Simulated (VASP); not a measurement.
**SnO2: single point with PBE**

SnO2, a slab with vacuum:

```
Sn O
1.0
     3.06210    0.00000    0.00000
    -1.53105    2.65185    0.00000
     0.00000    0.00000   28.88642
Sn O
1 2
Direct
  0.33333 0.66667 0.31157
  0.66667 0.33333 0.35337
  0.66667 0.33333 0.26976
```

```json
{"Program": "VASP 6.6.1", "Task": "single point", "Functional": "PBE", "Potentials or basis": "VASP PAW PBE potentials, release 64 (Sn_d, O)", "Cutoff": "520 eV", "k mesh": "2 × 2 × 1", "Occupations": "gaussian, width 0.01 eV", "Spin": "no spin polarisation"}
```

```json
{"Largest force": "1.038 eV/Å", "Band gap on the k mesh": "0.58 eV (least direct gap 1.25 eV)"}
```

Forces in eV/Å, atoms in the order of the input:
```
Sn   0.000  0.000  0.000
O    0.000  0.000  1.038
O    0.000  0.000 -1.038
```

Levels at points of the mesh, in eV from the valence-band top:
```
           k point  band 11  band 12  band 13  band 14  band 15  band 16
(0.00, 0.00, 0.00)    -0.74    -0.74    -0.67     0.58     5.79     7.82
(0.50, 0.00, 0.00)    -2.77    -0.91     0.00     3.89     4.58     9.54
```

Wall time 18 s on 1 thread of Intel(R) Xeon(R) Platinum 8375C CPU @ 2.90GHz (Ice Lake), with other jobs on the host, peak memory 0.32 GiB.

Caveat: the k points lie up to 1.18 Å⁻¹ apart, too coarse for converged energies, forces and pressures; semilocal functionals underestimate gaps, and a narrow one can read as zero; spin-orbit coupling is left out, which moves the levels of the heavy elements.
